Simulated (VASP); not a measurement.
A run of VASP 6.6.1:

INCAR

```
ALGO = Normal
EDIFF = 1E-6
ENCUT = 600
GGA = PE
GGA_COMPAT = False
ISIF = 2
ISMEAR = 0
LASPH = True
LCHARG = False
LREAL = False
LWAVE = False
NBANDS = 16
NELM = 120
PREC = Accurate
SIGMA = 0.1
```

Contents of KPOINTS:

```
k-points
0
Gamma
  6 6 6
```

Contents of POSCAR:

```
Si3C
1.0
    0.0000000000      2.9226097032      2.9226097032
    2.9226097032      0.0000000000      2.9226097032
    2.9226097032      2.9226097032      0.0000000000
Si C
3 1
Direct
    0.7500000000      0.7500000000      0.7500000000
    0.2500000000      0.2500000000      0.2500000000
    0.5000000000      0.5000000000      0.5000000000
    0.0000000000      0.0000000000      0.0000000000
```

Potentials or basis: VASP PAW PBE potentials, release 64 (Si, C).

Launch:

```bash
$ cat potpaw_PBE.64/Si/POTCAR potpaw_PBE.64/C/POTCAR > POTCAR
$ mpirun -np 1 vasp_std > vasp.out
```

Hardware: 1 thread of Intel Xeon 8481C, on a shared host.

Q: Estimate the wall time of this run.

A: It took 20 s on 1 thread of Intel Xeon 8481C, on a shared host, peak memory 0.19 GiB. Counts: scf iterations 12, k points 16.
